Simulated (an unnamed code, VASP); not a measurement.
W: VASP beside the unnamed code

INCAR

```
PREC = Accurate ; ENCUT = 520
EDIFF = 1E-7 ; ISMEAR = 0
SIGMA = 0.1 ; LREAL = F
LASPH = T ; NELM = 80
ALGO = Fast ; ISIF = 2
LWAVE = F ; LCHARG = F
LDIPOL = T ; IDIPOL = 3
DIPOL = 0.5 0.5 0.500 ; GGA = PE
NBANDS = 58
```

File KPOINTS:

```
regular mesh
0
Gamma
  11 11 1
```

File POSCAR:

```
W
1.0
    3.1835485389      0.0000000000      0.0000000000
    0.0000000000      3.1835485389      0.0000000000
    0.0000000000      0.0000000000     24.5506456167
W
7
Direct
    0.5000000000      0.5000000000      0.3054909479
    0.0000000000      0.0000000000      0.3703272986
    0.5000000000      0.5000000000      0.4351636493
    0.0000000000      0.0000000000      0.5000000000
    0.5000000000      0.5000000000      0.5648363507
    0.0000000000      0.0000000000      0.6296727014
    0.5000000000      0.5000000000      0.6945090521
```

Input for the unnamed code:

```yaml
crystal:
  lattice:
    - [3.1835485389, 0.0, 0.0]
    - [0.0, 3.1835485389, 0.0]
    - [0.0, 0.0, 24.5506456167]
  atoms:
    - { symbol: W, position: [0.5, 0.5, 0.3054909479] }
    - { symbol: W, position: [0.0, 0.0, 0.3703272986] }
    - { symbol: W, position: [0.5, 0.5, 0.4351636493] }
    - { symbol: W, position: [0.0, 0.0, 0.5] }
    - { symbol: W, position: [0.5, 0.5, 0.5648363507] }
    - { symbol: W, position: [0.0, 0.0, 0.6296727014] }
    - { symbol: W, position: [0.5, 0.5, 0.6945090521] }
basis:
  ecutwfc: 420
kpoints:
  mp_grid: { grid: [11, 11, 1] }
hamiltonian:
  xc: pbe
scf:
  occupations: { method: gaussian, width: 0.1 }
output:
  forces: true
  eigenvalues: true
efield:
  axis: 3
  dipole_correction: true
  ramp_width: 0.04
```

Alike in both runs: task single point; functional PBE; k mesh 11 × 11 × 1; occupations gaussian, width 0.1 eV; no spin polarisation.

```csv
,VASP,unnamed code
version,VASP 6.6.1,unnamed code
potentials or method,"VASP PAW PBE potentials, release 64 (W_sv)","scalar-relativistic, plane waves, PAW"
plane-wave cutoff (eV),520,420
valence electrons in the cell,98,98
```

```csv
,VASP,unnamed code,unnamed code less VASP
gap on the k mesh at the Fermi level (eV),none,none,-
rms of the force components (eV/Å),0.755,0.760,+0.0045
```

Atom by atom the forces differ by 0.010 eV/Å (rms over components). A gap of «none» marks a metal or a gap that the smearing closes. With one functional, cell and mesh, what is left measures potentials, basis and numerics.

Spin-orbit coupling is off throughout.

How long it took:

|  | VASP | unnamed code |
| --- | --- | --- |
| wall time | not given | 16 s |
| run on | 1 core | 2 threads |
| processor | Intel Xeon 6975P-C (Granite Rapids) | Arm Neoverse V1 |
| launch command | `mpirun -np 1 vasp_std > vasp.out` | `dft run input.yaml --threads 2 --pin off --max-ram 5632MiB --backend cpu --events-out ev --progress --plain --runs-dir out` |

Each run was timed once on a shared host, so it is rough. A time includes anything else that the run computed. The unnamed code was a development build. These times show the scale of the cost.
